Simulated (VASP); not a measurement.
# Ru (Im-3m) in VASP: a series of runs

The runs below take Ru through single point, relaxation of cell and atoms, with PBEsol.

Program: VASP 6.6.1. These are calculated values, not measurements. Logs are shortened: lines on timing, memory, paths and dates and some standing lists are left out, and cuts for length are marked.

### Step 1. The cell of the first run

It takes space group Im-3m (No. 229, cubic). The conventional cell has a = 3.007 Å, b = 3.007 Å, c = 3.007 Å, α = 90.00°, β = 90.00°, γ = 90.00°. Ru (site symmetry m-3m) has 14 Ru at 2.60 to 3.01 Å within 3.4 Å.

This isn't the form of Ru at room conditions, which is hcp.

### Step 2. Single point, PBEsol

INCAR reads:

```
PREC = Accurate ; ENCUT = 500
EDIFF = 1E-6 ; ISMEAR = 0
SIGMA = 0.1 ; LREAL = F
LASPH = T ; NELM = 120
ALGO = Normal ; ISIF = 2
LWAVE = F ; LCHARG = T
GGA = PS ; LELF = T
LVHAR = T ; NBANDS = 13
GGA_COMPAT = F
```

KPOINTS reads:

```
regular mesh
0
Gamma
  8 8 8
```

POSCAR reads:

```
Ru
1.0
   -1.5036945962      1.5036945962      1.5036945962
    1.5036945962     -1.5036945962      1.5036945962
    1.5036945962      1.5036945962     -1.5036945962
Ru
1
Direct
    0.0000000000      0.0000000000      0.0000000000
```

Potentials or basis: VASP PAW PBE potentials, release 64 (Ru_pv).

Launch:

```
$ cat potpaw_PBE.64/Ru_pv/POTCAR > POTCAR
$ mpirun -np 1 vasp_std > vasp.out
```

OUTCAR:

```text
PREC = Accurate
   ENCUT = 500
   EDIFF = 1E-6
   ISMEAR = 0
   LREAL = F
   LASPH = T
   NELM = 120
   ISIF = 2
   GGA = PS

 ion  position               nearest neighbor table
   1  0.000  0.000  0.000-

  LATTYP: Found a body centered cubic cell.
 ALAT       =     3.0073891924

  Lattice vectors:

 A1 = (  -1.5036945962,   1.5036945962,   1.5036945962)
 A2 = (   1.5036945962,  -1.5036945962,   1.5036945962)
 A3 = (   1.5036945962,   1.5036945962,  -1.5036945962)

Analysis of symmetry for initial positions (statically):
=====================================================================
 Subroutine PRICEL returns:
 Original cell was already a primitive cell.

 Routine SETGRP: Setting up the symmetry group for a
 body centered cubic supercell.

 Subroutine GETGRP returns: Found 48 space group operations
 (whereof 48 operations were pure point group operations)
 out of a pool of 48 trial point group operations.

The static configuration has the point symmetry O_h .

Analysis of symmetry for dynamics (positions and initial velocities):
=====================================================================
 Subroutine PRICEL returns:
 Original cell was already a primitive cell.

 Routine SETGRP: Setting up the symmetry group for a
 body centered cubic supercell.

 Subroutine GETGRP returns: Found 48 space group operations
 (whereof 48 operations were pure point group operations)
 out of a pool of 48 trial point group operations.

The dynamic configuration has the point symmetry O_h .

 Subroutine INISYM returns: Found 48 space group operations
 (whereof 48 operations are pure point group operations),
 and found     1 'primitive' translations

----------------------------------------------------------------------------------------

                                     Primitive cell

  volume of cell :      13.6000

  direct lattice vectors                    reciprocal lattice vectors
    -1.503694596  1.503694596  1.503694596     0.000000000  0.332514329  0.332514329
     1.503694596 -1.503694596  1.503694596     0.332514329  0.000000000  0.332514329
     1.503694596  1.503694596 -1.503694596     0.332514329  0.332514329  0.000000000

  length of vectors
     2.604475440  2.604475440  2.604475440     0.470246274  0.470246274  0.470246274

  position of ions in fractional coordinates (direct lattice)
     0.000000000  0.000000000  0.000000000

  ion indices of the primitive-cell ions
   primitive index   ion index
                 1           1

----------------------------------------------------------------------------------------

 KPOINTS: regular mesh

Automatic generation of k-mesh.
 Grid dimensions read from file:
 generate k-points for:    8    8    8

 Generating k-lattice:

  Cartesian coordinates                     Fractional coordinates (reciprocal lattice)
     0.000000000  0.041564291  0.041564291     0.125000000  0.000000000  0.000000000
     0.041564291  0.000000000  0.041564291     0.000000000  0.125000000  0.000000000
     0.041564291  0.041564291  0.000000000     0.000000000  0.000000000  0.125000000

  Length of vectors
     0.058780784  0.058780784  0.058780784

  Shift w.r.t. Gamma in fractional coordinates (k-lattice)
     0.000000000  0.000000000  0.000000000

 Subroutine IBZKPT returns following result:
 ===========================================

 Found     29 irreducible k-points:

 Following reciprocal coordinates:
            Coordinates               Weight
  0.000000  0.000000  0.000000      1.000000
  0.125000  0.000000  0.000000     12.000000
  0.250000  0.000000  0.000000     12.000000
  0.375000  0.000000  0.000000     12.000000
  0.500000  0.000000  0.000000      6.000000
  0.125000  0.125000  0.000000     24.000000
[... 16 lines left out ...]
 -0.250000  0.250000  0.250000      6.000000
 -0.375000  0.375000  0.250000     24.000000
 [... further k-points ...]
   k-points           NKPTS =     29   k-points in BZ     NKDIM =     29   number of bands    NBANDS=     13
   number of dos      NEDOS =    301   number of ions     NIONS =      1
   total plane-waves  NPLWV =   8000
   dimension x,y,z NGX =    20 NGY =   20 NGZ =   20
   dimension x,y,z NGXF=    40 NGYF=   40 NGZF=   40
   ions per type =               1
   NGX,Y,Z   is equivalent  to a cutoff of  12.77, 12.77, 12.77 a.u.
   NGXF,Y,Z  is equivalent  to a cutoff of  25.53, 25.53, 25.53 a.u.
 SYSTEM =  unknown system
   PREC   = accura    normal or accurate (medium, high low for compatibility)
   ISTART =      0    job   : 0-new  1-cont  2-samecut
   ICHARG =      2    charge: 1-file 2-atom 10-const
   ISPIN  =      1    spin polarized calculation?
   LNONCOLLINEAR =      F non collinear calculations
   LSORBIT =      F    spin-orbit coupling
   LASPH  =      T    aspherical Exc in radial PAW
   ENCUT  =  500.0 eV  36.75 Ry    6.06 a.u.   4.75  4.75  4.75*2*pi/ulx,y,z
   NELM   =    120;   NELMIN=  2; NELMDL= -5     # of ELM steps
   EDIFF  = 0.1E-05   stopping-criterion for ELM
   LREAL  =      F    real-space projection
   EDIFFG = 0.1E-04   stopping-criterion for IOM
   NSW    =      0    number of steps for IOM
   IBRION =     -1    ionic relax: 0-MD 1-quasi-New 2-CG
   NFREE  =      0    steps in history (QN), initial steepest desc. (CG)
   ISIF   =      2    stress and relaxation
   ISYM   =      2    0-nonsym 1-usesym 2-fastsym
   POTIM  = 0.5000    time-step for ionic-motion
   TEBEG  =    0.0;   TEEND  =   0.0 temperature during run
   PSTRESS=    0.0 pullay stress
   NELECT =      14.0000    total number of electrons
   NUPDOWN=      -1.0000    fix difference up-down
   EMIN   =  10.00;   EMAX   =-10.00  energy-range for DOS
   EFERMI =   0.00;   METHOD = LEGACY
   ISMEAR =     0;   SIGMA  =   0.10  broadening in eV -4-tet -1-fermi 0-gaus
   EFERMI_NEDOS =   21; number of points for ismear=-14 and -15
   IALGO  =     38    algorithm
   IMIX   =      4    mixing-type and parameters
     AMIX     =   0.40;   BMIX     =  1.00
     AMIX_MAG =   1.60;   BMIX_MAG =  1.00
  volume/ion in A,a.u.               =      13.60        91.78
  Fermi-wavevector in a.u.,A,eV,Ry     =   1.652994  3.123705 37.176399  2.732388
  Thomas-Fermi vector in A             =   2.741508
   LORBIT       =      0    0 simple, 1 ext, 2 COOP (PROOUT), +10 PAW based schemes
   GGA     = PS    functional components
   LHFCALC =     F    Hartree Fock is set to
   AEXX    =    0.0000 exact exchange contribution
   IVDW    =     0    specifies the selected vdW correction
   LEPSILON=     F    determine dielectric tensor
   LRPA    =     F    only Hartree local field effects (RPA)
 non-spin polarized calculation
 Gauss-broadening in eV      SIGMA  =   0.10
  energy-cutoff  :      500.00
  volume of cell :       13.60
 maximum number of plane-waves:       370
   NGX =  9   NGY =  9   NGZ =  9

 number of electron      13.9999994 magnetization

 Free energy of the ion-electron system (eV)
  ---------------------------------------------------
  ext. energy  EPLUGINS =         0.00000000
  ---------------------------------------------------
  free energy    TOTEN  =        -9.53719880 eV

  energy without entropy =       -9.52844989  energy(sigma->0) =       -9.53282435

 E-fermi :  12.8837     XC(G=0): -14.2595

 val. band max:       12.8799002387   @ k =   0.2500   0.0000   0.0000
 cond. band min:      12.9788115878   @ k =   0.1250   0.1250   0.0000
 fundamental gap:      0.0989113491
 Fermi energy:        12.8836801477

 k-point     1 :       0.0000    0.0000    0.0000
  band No.  band energies     occupation
      1     -29.6875      2.00000
      2     -29.6875      2.00000
      3     -29.6875      2.00000
      4       4.6079      2.00000
      5       9.9073      2.00000
      6       9.9073      2.00000
      7       9.9073      2.00000
      8      12.7358      1.96354
      9      12.7358      1.96354
     10      23.1954      0.00000
     11      29.9579      0.00000
     12      29.9579      0.00000
     13      29.9579      0.00000

 k-point     2 :       0.1250    0.0000    0.0000
  band No.  band energies     occupation
      1     -29.8538      2.00000
      2     -29.7406      2.00000
      3     -29.6881      2.00000
      4       5.2833      2.00000
      5       9.5946      2.00000
      6       9.8698      2.00000
      7      10.5127      2.00000
      8      12.3871      2.00000
      9      12.7598      1.92029
     10      23.1955      0.00000
     11      30.2373      0.00000
     12      30.5834      0.00000
     13      31.0428      0.00000

 k-point     3 :       0.2500    0.0000    0.0000
  band No.  band energies     occupation
      1     -30.2436      2.00000
      2     -29.8670      2.00000
      3     -29.6897      2.00000
      4       6.5867      2.00000
      5       8.9120      2.00000
      6      10.0295      2.00000
      7      12.1699      2.00000
      8      12.2551      2.00000
      9      12.8799      1.04263
     10      23.1951      0.00000
     11      29.3771      0.00000
     12      29.5127      0.00000
     13      33.9088      0.00000

 k-point     4 :       0.3750    0.0000    0.0000
  band No.  band energies     occupation
      1     -30.6185      2.00000
      2     -29.9912      2.00000
      3     -29.6914      2.00000
      4       6.6429      2.00000
      5       8.3089      2.00000
      6      11.9649      2.00000
      7      12.7544      1.93241
      8      13.0997      0.00225
      9      14.2749      0.00000
     10      23.1926      0.00000
     11      25.7074      0.00000
     12      27.3377      0.00000
     13      33.4243      0.00000

 k-point     5 :       0.5000    0.0000    0.0000
  band No.  band energies     occupation
      1     -30.7697      2.00000
      2     -30.0420      2.00000
      3     -29.6921      2.00000
      4       6.4073      2.00000
      5       8.0775      2.00000
      6      12.7228      1.97713
      7      13.2260      0.00000
      8      13.9846      0.00000
      9      15.3887      0.00000
     10      23.1483      0.00000
     11      23.4163      0.00000
     12      26.4409      0.00000
     13      31.4128      0.00000
[... 257 lines left out ...]
 k-point    22 :       0.2500    0.2500    0.2500
  band No.  band energies     occupation
      1     -30.2287      2.00000
      2     -30.2287      2.00000
      3     -30.2287      2.00000
      4       8.8993      2.00000
      5       8.8993      2.00000
      6       8.8993      2.00000
      7      13.3204      0.00000
      8      13.3204      0.00000
      9      22.6536      0.00000
     10      23.2267      0.00000
     11      23.8937      0.00000
     12      23.8937      0.00000
     13      23.8937      0.00000

 k-point    23 :      -0.2500    0.2500    0.2500
  band No.  band energies     occupation
      1     -30.2618      2.00000
      2     -30.0606      2.00000
      3     -30.0606      2.00000
      4       8.0732      2.00000
      5       8.9751      2.00000
      6      10.7245      2.00000
      7      10.7245      2.00000
      8      12.0163      2.00000
      9      14.7105      0.00000
     10      23.1951      0.00000
     11      29.5762      0.00000
     12      31.5239      0.00000
     13      31.7798      0.00000

 k-point    24 :      -0.3750    0.3750    0.2500
  band No.  band energies     occupation
      1     -30.4943      2.00000
      2     -30.1943      2.00000
      3     -30.0906      2.00000
      4       7.7605      2.00000
      5       8.3185      2.00000
      6      10.7215      2.00000
      7      11.5494      2.00000
      8      13.8388      0.00000
      9      16.8395      0.00000
     10      23.1944      0.00000
     11      26.5330      0.00000
     12      28.8598      0.00000
     13      30.4845      0.00000

 [... further k-points ...]

------------------------ aborting loop because EDIFF is reached ----------------------------------------

  FORCE on cell =-STRESS in cart. coord.  units (eV):
  Direction    XX          YY          ZZ          XY          YZ          ZX
  --------------------------------------------------------------------------------------
  -------------------------------------------------------------------------------------
  Total        0.2590493      0.2590493      0.2590493      0.0000000     -0.0000000     -0.0000000
  in kB       30.5178590     30.5178590     30.5178590      0.0000000     -0.0000000     -0.0000000
  external PRESSURE =      30.5178590 kB  Pullay stress =       0.0000000 kB

 VOLUME and BASIS-vectors are now :
 -----------------------------------------------------------------------------
  energy-cutoff  :      500.00
  volume of cell :       13.60
      direct lattice vectors                 reciprocal lattice vectors
    -1.503694596  1.503694596  1.503694596     0.000000000  0.332514329  0.332514329
     1.503694596 -1.503694596  1.503694596     0.332514329  0.000000000  0.332514329
     1.503694596  1.503694596 -1.503694596     0.332514329  0.332514329  0.000000000

 POSITION                                       TOTAL-FORCE (eV/Angst)
 -----------------------------------------------------------------------------------
      0.00000      0.00000      0.00000        -0.000000      0.000000      0.000000
 -----------------------------------------------------------------------------------
    total drift:                                0.000000     -0.000000      0.000000

  FREE ENERGIE OF THE ION-ELECTRON SYSTEM (eV)
  ---------------------------------------------------
  free  energy   TOTEN  =        -9.5371988010 eV

  energy  without entropy=       -9.5284498913  energy(sigma->0) =       -9.53282435
```

Wall time 3.9 s (1 thread of Intel Xeon (Emerald Rapids), shared host); peak memory 0.12 GiB.

What came out:

```
Free energy            : -9.5372 eV
Pressure               : 3.1 GPa
Band gap on the k mesh : zero (bands 7 and 8 overlap by 3.29 eV)
```

Caveat: the k points lie up to 0.37 Å⁻¹ apart, too coarse for converged energies and pressures of a metal; the PAW data sets were made with another functional, which shifts forces and pressure a little.

### Step 3. Relaxation of cell and atoms, PBEsol

INCAR reads:

```
PREC = Accurate
ENCUT = 500
EDIFF = 1E-7
ISMEAR = 0
SIGMA = 0.1
LREAL = False
LASPH = True
NELM = 120
ALGO = Normal
ISIF = 3
LWAVE = False
LCHARG = False
GGA = PS
IBRION = 2
NSW = 100
EDIFFG = -0.002
GGA_COMPAT = False
NELMIN = 4
```

KPOINTS reads:

```
regular mesh
0
Gamma
  20 20 20
```

POSCAR is that of step 2.

Potentials or basis: VASP PAW PBE potentials, release 64 (Ru_pv).

Launch:

```
$ cat potpaw_PBE.64/Ru_pv/POTCAR > POTCAR
$ mpirun -np 1 vasp_std > vasp.out
```

Run time: 3.2 min. Hardware: 1 thread of Intel Xeon (Emerald Rapids), shared host; peak memory 0.16 GiB.

It converged, with:

| Property | Result |
| --- | --- |
| Free energy | -9.5098 eV |
| Relaxed volume | 13.75 Å³/atom |
| Relaxed cell | a = 2.614 Å, b = 2.614 Å, c = 2.614 Å, α = 109.47°, β = 109.47°, γ = 109.47° |
| Space group after relaxing (to 0.1 Å) | Im-3m (No. 229) |
| Energy gained by relaxing | 1.6 meV/atom |
| Ionic steps | 11 |
| Pressure after relaxing | 0.0 GPa |
| Band gap on the k mesh | zero (bands 7 and 8 overlap by 3.70 eV) |

The path:
| step | energy change (eV) | largest force (eV/Å) | pressure (GPa) | volume (Å³) |
| --- | --- | --- | --- | --- |
| 1 | 0.0000 | 0.0000 | 3.49 | 13.60 |
| 2 | 0.0116 | 0.0000 | -9.26 | 14.19 |
| 3 | -0.0016 | 0.0000 | -0.04 | 13.75 |
| 4 | -0.0016 | 0.0000 | 0.03 | 13.75 |
| 5 | -0.0016 | 0.0000 | 0.03 | 13.75 |
| 6 | -0.0016 | 0.0000 | 0.02 | 13.75 |
| 7 | -0.0016 | 0.0000 | 0.02 | 13.75 |
| 8 | -0.0016 | 0.0000 | 0.02 | 13.75 |
| 9 | -0.0016 | 0.0000 | 0.02 | 13.75 |
| 10 | -0.0016 | 0.0000 | 0.02 | 13.75 |
| 11 | -0.0016 | 0.0000 | 0.02 | 13.75 |

Final structure:
```
Ru
1.0
    -1.50910    1.50910    1.50910
     1.50910   -1.50910    1.50910
     1.50910    1.50910   -1.50910
Ru
1
Direct
  0.00000 0.00000 0.00000
```

Levels at points of the mesh, in eV from the Fermi level:
```
           k point  band 5  band 6  band 7  band 8  band 9  band 10
(0.00, 0.00, 0.00)   -2.87   -2.87   -2.87   -0.10   -0.10    10.38
(0.50, 0.00, 0.00)   -4.67   -0.11    0.38    1.15    2.52    10.29
(0.50, 0.50, 0.50)   -6.43    1.89    1.89    1.89    9.35     9.35
```

Caveat: the PAW data sets were made with another functional, which shifts forces and pressure a little.

### Step 4. Single point, PBEsol

This run uses another cell than the first one, of 13.75 Å³/atom.

INCAR reads:

```
SYSTEM = Ru
  PREC = Accurate
  ENCUT = 500
  EDIFF = 1E-6
  ISMEAR = 0
  SIGMA = 0.1
  LREAL = .False.
  LASPH = .True.
  NELM = 120
  ALGO = Normal
  ISIF = 2
  LWAVE = .False.
  LCHARG = .False.
  GGA = PS
  NBANDS = 13
  GGA_COMPAT = .False.
```

KPOINTS reads:

```
Automatic mesh
0
Gamma
  20 20 20
  0 0 0
```

POSCAR reads:

```
Ru
1.0
   -1.5091995783      1.5091995783      1.5091995783
    1.5091995783     -1.5091995783      1.5091995783
    1.5091995783      1.5091995783     -1.5091995783
Ru
1
Direct
    0.0000000000      0.0000000000      0.0000000000
```

Launch:

```
$ cat potpaw_PBE.64/Ru_pv/POTCAR > POTCAR
$ mpirun -np 1 vasp_std > vasp.out
```

Wall time 29 s (1 thread of Intel Xeon (Emerald Rapids), shared host); peak memory 0.16 GiB.

It converged, with:

| Item | Value |
| --- | --- |
| Free energy | -9.5099 eV |
| Pressure | 0.0 GPa |
| Band gap on the k mesh | zero (bands 7 and 8 overlap by 3.70 eV) |

Levels at points of the mesh, in eV from the Fermi level:
| k point | band 4 | band 5 | band 6 | band 7 | band 8 | band 9 | band 10 | band 11 |
| --- | --- | --- | --- | --- | --- | --- | --- | --- |
| (0.00, 0.00, 0.00) | -8.15 | -2.87 | -2.87 | -2.87 | -0.10 | -0.10 | 10.38 | 17.12 |
| (0.50, 0.00, 0.00) | -6.33 | -4.67 | -0.11 | 0.38 | 1.15 | 2.52 | 10.29 | 10.49 |
| (0.50, 0.50, 0.50) | -6.43 | -6.43 | 1.89 | 1.89 | 1.89 | 9.35 | 9.35 | 9.35 |

Caveat: the PAW data sets were made with another functional, which shifts forces and pressure a little.

### Step 5. The runs side by side

```tsv
task	cell	k mesh	gap on the mesh (eV)	pressure (GPa)
single point	a = 2.604 Å, angles 109.5°, 1 atom	8 × 8 × 8	none	3.1
relaxation of cell and atoms	relaxed from a = 2.604 Å, angles 109.5°, 1 atom	20 × 20 × 20	none	0.0
single point	a = 2.614 Å, angles 109.5°, 1 atom	20 × 20 × 20	none	0.0
```

Alike in all rows: level PBEsol; potentials or basis VASP PAW PBE potentials, release 64 (Ru_pv); no spin polarisation; cutoff (eV) 500; smearing gaussian 0.1 eV.

Caveats: some runs use coarse meshes; the PAW data sets were made with another functional, which shifts forces and pressure a little.

Absolute energies hang on the potentials; compare differences alone.

The gap in the log of VASP goes by the Fermi energy; the results here count the filled bands.